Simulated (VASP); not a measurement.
A run of VASP 6.6.1 is set up as follows.

INCAR

```
SYSTEM = W
  ALGO = Normal
  EDIFF = 1E-6
  ENCUT = 520
  GGA = PE
  ISIF = 2
  ISMEAR = -1
  LASPH = .TRUE.
  LCHARG = .FALSE.
  LREAL = .FALSE.
  LWAVE = .FALSE.
  NBANDS = 21
  NELM = 60
  PREC = Accurate
  SIGMA = 0.08
```

File KPOINTS:

```
k-points
0
G
  16 16 16
  0 0 0
```

The input POSCAR:

```
W
1.0
   -2.5279740056      2.5279740056      1.3313793369
    2.5279740056     -2.5279740056      1.3313793369
    2.5279740056      2.5279740056     -1.3313793369
W
2
Direct
   -0.3750000000     -0.1250000000     -0.2500000000
    0.3750000000      0.1250000000      0.2500000000
```

Potentials or basis: VASP PAW PBE potentials, release 64 (W_sv).

The run is started by

```sh
$ cat potpaw_PBE.64/W_sv/POTCAR > POTCAR
$ mpirun -np 1 vasp_std > vasp.out
```

**Question.** Predict the band gap on the k mesh.

**Answer.** Zero (bands 14 and 15 overlap by 3.34 eV).

**Question.** Predict the pressure.

**Answer.** 9.4 GPa.

Caveat: the cell stands under pressure; spin-orbit coupling is left out, which moves the levels of the heavy elements.

Cost: the PBE single point behind this (2 atoms in its input) needed 3.5 min of wall time on one MPI rank of Intel Xeon Platinum 8259CL (Skylake/Cascade Lake). The host was shared with other jobs, which can slow a run.
